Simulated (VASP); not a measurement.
# SiW3 in VASP: further runs

The runs below take SiW3 through single point, relaxation of cell and atoms, with PBE.

Program: VASP 6.6.1. These are calculated values, not measurements. Logs are shortened: lines on timing, memory, paths and dates and some standing lists are left out, and cuts for length are marked.

**1. The cell of the first run**

The structure is cubic, space group Fm-3m (No. 225). Conventional cell: a = 6.243 Å, b = 6.243 Å, c = 6.243 Å, α = 90.00°, β = 90.00°, γ = 90.00°. Within 3.6 Å of Si (site symmetry m-3m) lie 14 W at 2.70 to 3.12 Å. W (site symmetry -43m) has 10 W at 2.70 to 3.12 Å and 4 Si at 2.70 Å within 3.6 Å. Within 3.6 Å of W (site symmetry m-3m) lie 8 W at 2.70 Å and 6 Si at 3.12 Å.

**2. Single point, PBE**

Input file INCAR:

```
PREC = Accurate
ENCUT = 520
EDIFF = 1E-6
ISMEAR = 0
SIGMA = 0.1
LREAL = F
LASPH = T
NELM = 100
ALGO = Normal
ISIF = 2
LWAVE = F
LCHARG = T
GGA = PE
LELF = T
LVHAR = T
NBANDS = 31
```

Input file KPOINTS:

```
Automatic mesh
0
Gamma
  14 14 14
```

Input file POSCAR:

```
SiW3
1.0
    0.0000000000      3.1213704271      3.1213704271
    3.1213704271      0.0000000000      3.1213704271
    3.1213704271      3.1213704271      0.0000000000
Si W
1 3
Direct
    0.0000000000      0.0000000000      0.0000000000
    0.7500000000      0.7500000000      0.7500000000
    0.5000000000      0.5000000000      0.5000000000
    0.2500000000      0.2500000000      0.2500000000
```

Potentials or basis: VASP PAW PBE potentials, release 64 (Si, W_sv).

Run with:

```bash
> cat potpaw_PBE.64/Si/POTCAR potpaw_PBE.64/W_sv/POTCAR > POTCAR
> mpirun -np 1 vasp_std > vasp.out
```

OUTCAR:

```text
PREC = Accurate
   ENCUT = 520
   EDIFF = 1E-6
   ISMEAR = 0
   LREAL = F
   LASPH = T
   NELM = 100
   ISIF = 2
   GGA = PE

 ion  position               nearest neighbor table
   1  0.000  0.000  0.000-   2 2.70   2 2.70   2 2.70   4 2.70   4 2.70   4 2.70   4 2.70   2 2.70
                             3 3.12   3 3.12   3 3.12   3 3.12   3 3.12   3 3.12
   2  0.750  0.750  0.750-   3 2.70   3 2.70   3 2.70   1 2.70   1 2.70   1 2.70   3 2.70   1 2.70
                             4 3.12   4 3.12   4 3.12   4 3.12   4 3.12   4 3.12
   3  0.500  0.500  0.500-   4 2.70   4 2.70   4 2.70   2 2.70   2 2.70   2 2.70   4 2.70   2 2.70
                             1 3.12   1 3.12   1 3.12   1 3.12   1 3.12   1 3.12
   4  0.250  0.250  0.250-   1 2.70   1 2.70   1 2.70   3 2.70   3 2.70   3 2.70   3 2.70   1 2.70
                             2 3.12   2 3.12   2 3.12   2 3.12   2 3.12   2 3.12

  LATTYP: Found a face centered cubic cell.
 ALAT       =     6.2427408542

  Lattice vectors:

 A1 = (   0.0000000000,   3.1213704271,   3.1213704271)
 A2 = (   3.1213704271,   0.0000000000,   3.1213704271)
 A3 = (   3.1213704271,   3.1213704271,   0.0000000000)

Analysis of symmetry for initial positions (statically):
=====================================================================
 Subroutine PRICEL returns:
 Original cell was already a primitive cell.

 Routine SETGRP: Setting up the symmetry group for a
 face centered cubic supercell.

 Subroutine GETGRP returns: Found 48 space group operations
 (whereof 48 operations were pure point group operations)
 out of a pool of 48 trial point group operations.

The static configuration has the point symmetry O_h .

Analysis of symmetry for dynamics (positions and initial velocities):
=====================================================================
 Subroutine PRICEL returns:
 Original cell was already a primitive cell.

 Routine SETGRP: Setting up the symmetry group for a
 face centered cubic supercell.

 Subroutine GETGRP returns: Found 48 space group operations
 (whereof 48 operations were pure point group operations)
 out of a pool of 48 trial point group operations.

The dynamic configuration has the point symmetry O_h .

 Subroutine INISYM returns: Found 48 space group operations
 (whereof 48 operations are pure point group operations),
 and found     1 'primitive' translations

----------------------------------------------------------------------------------------

                                     Primitive cell

  volume of cell :      60.8227

  direct lattice vectors                    reciprocal lattice vectors
     0.000000000  3.121370427  3.121370427    -0.160186050  0.160186050  0.160186050
     3.121370427  0.000000000  3.121370427     0.160186050 -0.160186050  0.160186050
     3.121370427  3.121370427  0.000000000     0.160186050  0.160186050 -0.160186050

  length of vectors
     4.414284391  4.414284391  4.414284391     0.277450378  0.277450378  0.277450378

  position of ions in fractional coordinates (direct lattice)
     0.000000000  0.000000000  0.000000000
     0.750000000  0.750000000  0.750000000
     0.500000000  0.500000000  0.500000000
     0.250000000  0.250000000  0.250000000

  ion indices of the primitive-cell ions
   primitive index   ion index
                 1           1
                 2           2
                 3           3
                 4           4

----------------------------------------------------------------------------------------

 KPOINTS: Automatic mesh

Automatic generation of k-mesh.
 Grid dimensions read from file:
 generate k-points for:   14   14   14

 Generating k-lattice:

  Cartesian coordinates                     Fractional coordinates (reciprocal lattice)
    -0.011441861  0.011441861  0.011441861     0.071428571  0.000000000  0.000000000
     0.011441861 -0.011441861  0.011441861     0.000000000  0.071428571  0.000000000
     0.011441861  0.011441861 -0.011441861     0.000000000  0.000000000  0.071428571

  Length of vectors
     0.019817884  0.019817884  0.019817884

  Shift w.r.t. Gamma in fractional coordinates (k-lattice)
     0.000000000  0.000000000  0.000000000

 Subroutine IBZKPT returns following result:
 ===========================================

 Found    104 irreducible k-points:

 Following reciprocal coordinates:
            Coordinates               Weight
  0.000000  0.000000  0.000000      1.000000
  0.071429  0.000000  0.000000      8.000000
  0.142857  0.000000  0.000000      8.000000
  0.214286  0.000000  0.000000      8.000000
  0.285714  0.000000  0.000000      8.000000
  0.357143  0.000000  0.000000      8.000000
[... 16 lines left out ...]
  0.214286  0.142857  0.000000     24.000000
  0.285714  0.142857  0.000000     24.000000
 [... further k-points ...]
   k-points           NKPTS =    104   k-points in BZ     NKDIM =    104   number of bands    NBANDS=     31
   number of dos      NEDOS =    301   number of ions     NIONS =      4
   total plane-waves  NPLWV =  46656
   dimension x,y,z NGX =    36 NGY =   36 NGZ =   36
   dimension x,y,z NGXF=    72 NGYF=   72 NGZF=   72
   ions per type =               1   3
   NGX,Y,Z   is equivalent  to a cutoff of  13.56, 13.56, 13.56 a.u.
   NGXF,Y,Z  is equivalent  to a cutoff of  27.12, 27.12, 27.12 a.u.
 SYSTEM =  unknown system
   PREC   = accura    normal or accurate (medium, high low for compatibility)
   ISTART =      0    job   : 0-new  1-cont  2-samecut
   ICHARG =      2    charge: 1-file 2-atom 10-const
   ISPIN  =      1    spin polarized calculation?
   LNONCOLLINEAR =      F non collinear calculations
   LSORBIT =      F    spin-orbit coupling
   LASPH  =      T    aspherical Exc in radial PAW
   ENCUT  =  520.0 eV  38.22 Ry    6.18 a.u.   8.21  8.21  8.21*2*pi/ulx,y,z
   NELM   =    100;   NELMIN=  2; NELMDL= -5     # of ELM steps
   EDIFF  = 0.1E-05   stopping-criterion for ELM
   LREAL  =      F    real-space projection
[... 7 lines left out ...]
   TEBEG  =    0.0;   TEEND  =   0.0 temperature during run
   PSTRESS=    0.0 pullay stress
   NELECT =      46.0000    total number of electrons
   NUPDOWN=      -1.0000    fix difference up-down
   EMIN   =  10.00;   EMAX   =-10.00  energy-range for DOS
   EFERMI =   0.00;   METHOD = LEGACY
   ISMEAR =     0;   SIGMA  =   0.10  broadening in eV -4-tet -1-fermi 0-gaus
   EFERMI_NEDOS =   21; number of points for ismear=-14 and -15
   IALGO  =     38    algorithm
   IMIX   =      4    mixing-type and parameters
     AMIX     =   0.40;   BMIX     =  1.00
     AMIX_MAG =   1.60;   BMIX_MAG =  1.00
  volume/ion in A,a.u.               =      15.21       102.61
  Fermi-wavevector in a.u.,A,eV,Ry     =   1.491553  2.818627 30.269309  2.224731
  Thomas-Fermi vector in A             =   2.604194
   LORBIT       =      0    0 simple, 1 ext, 2 COOP (PROOUT), +10 PAW based schemes
   GGA     = PE    functional components
   LHFCALC =     F    Hartree Fock is set to
   AEXX    =    0.0000 exact exchange contribution
   IVDW    =     0    specifies the selected vdW correction
   LEPSILON=     F    determine dielectric tensor
   LRPA    =     F    only Hartree local field effects (RPA)
 non-spin polarized calculation
 Gauss-broadening in eV      SIGMA  =   0.10
  energy-cutoff  :      520.00
  volume of cell :       60.82
 maximum number of plane-waves:      1660
 NGX is ok and might be reduce to    36
   NGX = 17   NGY = 17   NGZ = 17

 number of electron      45.9999999 magnetization

 Free energy of the ion-electron system (eV)
  ---------------------------------------------------
  ext. energy  EPLUGINS =         0.00000000
  ---------------------------------------------------
  free energy    TOTEN  =       -43.54174982 eV

  energy without entropy =      -43.52658819  energy(sigma->0) =      -43.53416900

 E-fermi :  11.3173     XC(G=0): -13.1661

 val. band max:       11.3160208275   @ k =  -0.1429   0.1429   0.0000
 cond. band min:      11.3239312760   @ k =  -0.2857   0.2143   0.0714
 fundamental gap:      0.0079104485
 Fermi energy:        11.3172815100

 k-point     1 :       0.0000    0.0000    0.0000
  band No.  band energies     occupation
      1     -62.8055      2.00000
      2     -62.3611      2.00000
      3     -62.3518      2.00000
      4     -27.2300      2.00000
      5     -27.2300      2.00000
      6     -27.2299      2.00000
[... 23 lines left out ...]
     30      15.8865      0.00000
     31      15.8865      0.00000

 k-point     2 :       0.0714    0.0000    0.0000
  band No.  band energies     occupation
      1     -62.8047      2.00000
      2     -62.3615      2.00000
      3     -62.3522      2.00000
      4     -27.2359      2.00000
      5     -27.2356      2.00000
      6     -27.2356      2.00000
[... 23 lines left out ...]
     30      15.9789      0.00000
     31      15.9799      0.00000

 k-point     3 :       0.1429    0.0000    0.0000
  band No.  band energies     occupation
      1     -62.8024      2.00000
      2     -62.3627      2.00000
      3     -62.3534      2.00000
      4     -27.2506      2.00000
      5     -27.2506      2.00000
      6     -27.2489      2.00000
[... 23 lines left out ...]
     30      16.1068      0.00000
     31      16.2964      0.00000

 k-point     4 :       0.2143    0.0000    0.0000
  band No.  band energies     occupation
      1     -62.7990      2.00000
      2     -62.3644      2.00000
      3     -62.3553      2.00000
      4     -27.2707      2.00000
      5     -27.2707      2.00000
      6     -27.2595      2.00000
[... 635 lines left out ...]
     30      15.0852      0.00000
     31      16.9009      0.00000

 k-point    23 :       0.2143    0.1429    0.0000
  band No.  band energies     occupation
      1     -62.7988      2.00000
      2     -62.3647      2.00000
      3     -62.3551      2.00000
      4     -27.3010      2.00000
      5     -27.2992      2.00000
      6     -27.2095      2.00000
[... 23 lines left out ...]
     30      15.0771      0.00000
     31      16.8286      0.00000

 k-point    24 :       0.2857    0.1429    0.0000
  band No.  band energies     occupation
      1     -62.7955      2.00000
      2     -62.3662      2.00000
      3     -62.3570      2.00000
      4     -27.3221      2.00000
      5     -27.3139      2.00000
      6     -27.2163      2.00000
[... 23 lines left out ...]
     30      15.3248      0.00000
     31      16.2398      0.00000

 [... further k-points ...]

------------------------ aborting loop because EDIFF is reached ----------------------------------------

  FORCE on cell =-STRESS in cart. coord.  units (eV):
  Direction    XX          YY          ZZ          XY          YZ          ZX
  --------------------------------------------------------------------------------------
  -------------------------------------------------------------------------------------
  Total        0.1370329      0.1370329      0.1370329      0.0000000     -0.0000000      0.0000000
  in kB        3.6096875      3.6096875      3.6096875      0.0000000     -0.0000000      0.0000000
  external PRESSURE =       3.6096875 kB  Pullay stress =       0.0000000 kB

 VOLUME and BASIS-vectors are now :
 -----------------------------------------------------------------------------
  energy-cutoff  :      520.00
  volume of cell :       60.82
      direct lattice vectors                 reciprocal lattice vectors
     0.000000000  3.121370427  3.121370427    -0.160186050  0.160186050  0.160186050
     3.121370427  0.000000000  3.121370427     0.160186050 -0.160186050  0.160186050
     3.121370427  3.121370427  0.000000000     0.160186050  0.160186050 -0.160186050

 POSITION                                       TOTAL-FORCE (eV/Angst)
 -----------------------------------------------------------------------------------
      0.00000      0.00000      0.00000        -0.000000     -0.000000     -0.000000
      4.68206      4.68206      4.68206        -0.000000     -0.000000     -0.000000
      3.12137      3.12137      3.12137        -0.000000     -0.000000     -0.000000
      1.56069      1.56069      1.56069         0.000000      0.000000      0.000000
 -----------------------------------------------------------------------------------
    total drift:                                0.000000      0.000000      0.000000

  FREE ENERGIE OF THE ION-ELECTRON SYSTEM (eV)
  ---------------------------------------------------
  free  energy   TOTEN  =       -43.5417498188 eV

  energy  without entropy=      -43.5265881869  energy(sigma->0) =      -43.53416900
```

It took 2 min on 1 thread of AMD EPYC 9R45 (Zen 5), shared host; peak memory 0.28 GiB.

What came out:

```
Free energy            : -43.5417 eV
Pressure               : 0.4 GPa
Band gap on the k mesh : zero (bands 23 and 24 overlap by 2.55 eV)
```

Levels at points of the mesh, in eV from the Fermi level:
```tsv
k point	band 20	band 21	band 22	band 23	band 24	band 25	band 26	band 27
(0.00, 0.00, 0.00)	-2.14	-2.14	-0.07	1.73	1.73	1.73	2.82	2.82
(0.50, 0.00, 0.00)	-1.83	-1.83	-1.38	-0.66	-0.66	1.98	1.98	2.47
(0.50, 0.50, 0.00)	-2.82	-2.58	-1.07	0.19	0.19	1.13	1.87	2.27
```

Caveat: spin-orbit coupling is left out, which moves the levels of the heavy elements.

**3. Relaxation of cell and atoms, PBE**

Input file INCAR:

```
SYSTEM = SiW3
  PREC = Accurate
  ENCUT = 600
  EDIFF = 1E-6
  ISMEAR = 0
  SIGMA = 0.1
  LREAL = .False.
  LASPH = .True.
  NELM = 100
  ALGO = Normal
  ISIF = 3
  LWAVE = .False.
  LCHARG = .False.
  GGA = PE
  IBRION = 2
  NSW = 100
  EDIFFG = -0.01
```

Input file KPOINTS:

```
regular mesh
0
Gamma
  14 14 14
  0 0 0
```

Input file POSCAR:

```
SiW3
1.0
    0.0000000000      3.1227600651      3.1227600651
    3.1227600651      0.0000000000      3.1227600651
    3.1227600651      3.1227600651      0.0000000000
Si W
1 3
Direct
    0.0000000000      0.0000000000      0.0000000000
    0.7500000000      0.7500000000      0.7500000000
    0.5000000000      0.5000000000      0.5000000000
    0.2500000000      0.2500000000      0.2500000000
```

Potentials or basis: VASP PAW PBE potentials, release 64 (Si, W_sv).

Run with:

```bash
> cat potpaw_PBE.64/Si/POTCAR potpaw_PBE.64/W_sv/POTCAR > POTCAR
> mpirun -np 1 vasp_std > vasp.out
```

Run time: 2 min. Hardware: 1 thread of AMD EPYC 9R45 (Zen 5), shared host; peak memory 0.29 GiB.

Results (log left out):

```yaml
Free_energy: -43.5427 eV
Pressure_after_relaxing: 0.1 GPa
Band_gap_on_the_k_mesh: zero (bands 23 and 24 overlap by 2.55 eV)
```

Final structure:
```
Si W
1.0
     0.00000    3.12276    3.12276
     3.12276    0.00000    3.12276
     3.12276    3.12276    0.00000
Si W
1 3
Direct
  0.00000 0.00000 0.00000
  0.75000 0.75000 0.75000
  0.50000 0.50000 0.50000
  0.25000 0.25000 0.25000
```

Levels at points of the mesh, in eV from the Fermi level:
| k point | band 19 | band 20 | band 21 | band 22 | band 23 | band 24 | band 25 | band 26 | band 27 |
| --- | --- | --- | --- | --- | --- | --- | --- | --- | --- |
| (0.00, 0.00, 0.00) | -2.13 | -2.13 | -2.13 | -0.08 | 1.72 | 1.72 | 1.72 | 2.82 | 2.82 |
| (0.50, 0.00, 0.00) | -2.97 | -1.83 | -1.83 | -1.38 | -0.66 | -0.66 | 1.98 | 1.98 | 2.46 |
| (0.50, 0.50, 0.00) | -2.82 | -2.82 | -2.58 | -1.07 | 0.18 | 0.18 | 1.13 | 1.87 | 2.26 |

Caveat: the relaxation stopped at its first step, so nothing moved; spin-orbit coupling is left out, which moves the levels of the heavy elements.

**4. Single point, PBE**

Input file INCAR:

```
ALGO = Normal
EDIFF = 1E-7
ENCUT = 520
GGA = PE
ISIF = 2
ISMEAR = 0
LASPH = T
LCHARG = T
LELF = T
LREAL = F
LVHAR = T
LWAVE = F
NBANDS = 56
NELM = 100
PREC = Accurate
SIGMA = 0.2
```

Input file KPOINTS:

```
k-points
0
Gamma
  6 6 6
```

Input file POSCAR:

```
SiW3
1.0
    0.0005615345     -3.1198038916     -3.1359022492
   -3.1206934617      0.0008713184     -3.1362889280
    3.1058276836      3.1054614447     -6.2578878677
Si W
2 6
Direct
    1.0000106318      0.9999394577      0.0000254055
    0.4999262993      0.5000501600      0.4999765673
    0.8749289727      0.8750044784      0.3750365315
    0.3750371090      0.3749986148      0.8749946996
    0.2499582659      0.2499837794      0.2499913454
    0.7500955196      0.7500291544      0.7499886182
    0.6249608063      0.6250147839      0.1249861941
    0.1250823953      0.1249795715      0.6250006384
```

Run with:

```bash
> cat potpaw_PBE.64/Si/POTCAR potpaw_PBE.64/W_sv/POTCAR > POTCAR
> mpirun -np 1 vasp_std > vasp.out
```

It took 10 min on 1 thread of AMD EPYC 9R45 (Zen 5), shared host; peak memory 0.6 GiB.

Results (log left out):

| Quantity | Value |
| --- | --- |
| Free energy | -87.1269 eV |
| Pressure | 0.4 GPa |
| Largest force | 0.006 eV/Å |
| Band gap on the k mesh | zero (bands 46 and 47 overlap by 1.22 eV) |

Forces on the atoms (eV/Å):
```
Si  -0.001  0.000  0.000
Si   0.001 -0.001 -0.002
W    0.001 -0.001  0.005
W    0.003  0.001  0.002
W   -0.001  0.001 -0.001
W    0.002  0.001  0.001
W   -0.001 -0.002 -0.003
W   -0.005  0.000 -0.002
```

Stress tensor (GPa, compression positive):
```
0.47 0.05 0.01
0.05 0.48 0.04
0.01 0.04 0.26
```

Levels at points of the mesh, in eV from the Fermi level:
| k point | band 42 | band 43 | band 44 | band 45 | band 46 | band 47 | band 48 | band 49 | band 50 | band 51 |
| --- | --- | --- | --- | --- | --- | --- | --- | --- | --- | --- |
| (0.00, 0.00, 0.00) | -1.74 | -1.31 | -0.59 | -0.57 | 0.00 | 1.79 | 1.80 | 1.82 | 2.04 | 2.11 |
| (0.50, 0.00, 0.00) | -1.61 | -0.72 | -0.72 | -0.69 | -0.69 | 0.41 | 0.41 | 1.16 | 1.16 | 1.29 |
| (0.00, 0.50, 0.00) | -1.61 | -0.72 | -0.72 | -0.68 | -0.68 | 0.41 | 0.41 | 1.16 | 1.16 | 1.29 |
| (0.50, 0.50, 0.00) | -1.75 | -1.30 | -1.00 | -0.59 | -0.57 | 0.28 | 0.30 | 1.20 | 1.97 | 2.00 |
| (0.00, 0.00, 0.50) | -2.21 | 0.30 | 0.30 | 0.54 | 0.54 | 0.55 | 0.55 | 1.95 | 1.95 | 2.61 |
| (0.50, 0.00, 0.50) | -1.73 | -1.30 | -0.99 | -0.59 | -0.58 | 0.23 | 0.26 | 1.21 | 1.93 | 2.02 |
| (0.00, 0.50, 0.50) | -1.73 | -1.30 | -0.99 | -0.59 | -0.58 | 0.23 | 0.26 | 1.21 | 1.93 | 2.02 |
| (0.50, 0.50, 0.50) | -1.62 | -0.69 | -0.69 | -0.68 | -0.68 | 0.43 | 0.43 | 1.18 | 1.18 | 1.27 |

Caveat: spin-orbit coupling is left out, which moves the levels of the heavy elements.

**5. Summary**

```csv
task,cell,k mesh,cutoff (eV),smearing,gap on the mesh (eV),pressure (GPa)
single point,"a = 4.414 Å, angles 60.0°, 4 atoms, atomic positions A",14 × 14 × 14,520,gaussian 0.1 eV,none,0.4
relaxation of cell and atoms,"relaxed from a = 4.416 Å, angles 60.0°, 4 atoms, atomic positions A",14 × 14 × 14,600,gaussian 0.1 eV,none,0.1
single point,"a = 4.423, b = 4.424, c = 7.645 Å, angles 72.9, 72.9, 59.8°, 8 atoms, atomic positions B",6 × 6 × 6,520,gaussian 0.2 eV,none,0.4
```

Alike in all rows: level PBE; potentials or basis VASP PAW PBE potentials, release 64 (Si, W_sv); no spin polarisation.

Caveats: spin-orbit coupling is left out, which moves the levels of the heavy elements; the relaxation stopped at its first step, so nothing moved (at least some runs).

Total energies depend on the potentials used, so only differences within one code and one set of settings carry meaning.
